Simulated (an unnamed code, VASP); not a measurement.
## One calculation of BN, two programs

The input POSCAR:

```
BN
1.0
    0.0000000000      1.8048254535      1.7598852997
    1.8048254535      0.0000000000      1.7598852997
    1.8048254535      1.8048254535      0.0000000000
B N
1 1
Direct
    0.0000000000      0.0000000000      0.0000000000
    0.2500000000      0.2500000000      0.2500000000
```

Contents of INCAR.step1:

```
SYSTEM = BN
PREC = Accurate
ENCUT = 1460
ISMEAR = 0
SIGMA = 0.01
LREAL = .FALSE.
LASPH = .TRUE.
NELM = 120
NBANDS = 11
GGA = PE
ALGO = Normal
EDIFF = 1E-5
LWAVE = .TRUE.
LCHARG = .FALSE.
GGA_COMPAT = .FALSE.
```

Contents of INCAR.step2:

```
SYSTEM = BN
PREC = Accurate
ENCUT = 1460
EDIFF = 1E-6
ISMEAR = 0
SIGMA = 0.01
LREAL = .FALSE.
LASPH = .TRUE.
NELM = 120
ALGO = Normal
ISIF = 2
LWAVE = .FALSE.
LCHARG = .FALSE.
METAGGA = R2SCAN
LMIXTAU = .TRUE.
NBANDS = 11
ISTART = 1
GGA_COMPAT = .FALSE.
```

KPOINTS

```
Automatic mesh
0
G
  12 12 12
  0 0 0
```

Input for the unnamed code:

```yaml
crystal:
  lattice:
    - [0.0, 1.8048254535, 1.7598852997]
    - [1.8048254535, 0.0, 1.7598852997]
    - [1.8048254535, 1.8048254535, 0.0]
  atoms:
    - { symbol: B, position: [0.0, 0.0, 0.0] }
    - { symbol: "N", position: [0.25, 0.25, 0.25] }
kpoints:
  mp_grid: { grid: [12, 12, 12] }
  band_path:
    path:
      - [0.0, 0.0, 0.0]
      - [-0.5, -0.5, 0.0]
      - [-0.375, -0.375, 0.25]
      - [-0.375, 0.0, 0.375]
      - [0.0, 0.0, 0.5]
      - [-0.5, -0.25, 0.25]
    npoints: 1
hamiltonian:
  xc: r2scan
scf:
  occupations: { method: fixed }
  n_extra_bands: 4
output:
  forces: true
  stress: true
  eigenvalues: true
```

Change from the starting cell: uniaxial_z strain -2.5%.

Alike in both runs: task single point; functional r2SCAN; k mesh 12 × 12 × 12; no spin polarisation.

|  | VASP | unnamed code |
| --- | --- | --- |
| version | VASP 6.6.1 | unnamed code |
| potentials or method | VASP PAW PBE potentials, release 64 (B_h, N_h) | plane waves, PAW |
| plane-wave cutoff (eV) | 1460 | 500 |
| occupations | gaussian, width 0.01 eV | fixed |
| valence electrons in the cell | 8 | 8 |

VASP gave:

- gap on the k mesh at the Fermi level (eV): 4.56
- pressure (GPa): 9.9
- traceless stress, the component that is largest in VASP (GPa): 10.78

Problem. What did the unnamed code give for the same quantities?

Solution. gap on the k mesh at the Fermi level (eV): 4.57; pressure (GPa): 10.4; traceless stress, the component that is largest in VASP (GPa): 10.75.

VASP's potentials were made for PBE, not for r2SCAN.
